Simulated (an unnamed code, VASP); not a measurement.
# One calculation of HfN, two programs

```
CELL_PARAMETERS angstrom
2.27390 -2.27390 0.00000
2.27390 0.00000 -2.27390
6.27984 6.27984 6.27984
ATOMIC_POSITIONS crystal
Hf 0.33333 0.33333 0.42243
Hf 0.66667 0.66667 0.18104
Hf 0.00000 0.00000 0.66383
N 0.66667 0.66667 0.54313
N 0.00000 0.00000 0.30173
N 0.33333 0.33333 0.06034
```

Alike in both runs: task single point; functional PBE; k mesh 21 × 21 × 8; occupations gaussian, width 0.15 eV; no spin polarisation.

|  | VASP | unnamed code |
| --- | --- | --- |
| version | VASP 6.6.1 | unnamed code |
| potentials or method | VASP PAW PBE potentials, release 64 (Hf_pv, N) | scalar-relativistic, plane waves, PAW |
| plane-wave cutoff (eV) | 520 | 420 |
| valence electrons in the cell | 45 | 93 |

|  | VASP | unnamed code | unnamed code less VASP |
| --- | --- | --- | --- |
| gap on the k mesh at the Fermi level (eV) | none | none | - |
| pressure (GPa) | -6.4 | -5.1 | +1.33 |
| traceless stress, the component that is largest in VASP (GPa) | -1.78 | -1.80 | -0.019 |
| rms of the force components (eV/Å) | 1.970 | 1.960 | -0.0098 |

Atom by atom the forces differ by 0.037 eV/Å (rms over components). A gap of «none» marks a metal or a gap that the smearing closes. VASP's potentials hold 45 valence electrons a cell and the unnamed code's 93, so a difference there can come from the potentials and not from the codes.

Neither program's run includes spin-orbit coupling.

Cost of the runs:

- unnamed code: 95 s of wall time on 2 threads of an Intel Xeon Platinum 8488C (Sapphire Rapids), started by `dft run input.yaml --threads 2 --pin off --max-ram 5120MiB --backend cpu --events-out ev --progress --plain --runs-dir out`.

Each time is that of a single run on a shared host, so it is rough. A run may also have computed things that aren't shown. The unnamed code was a development build.
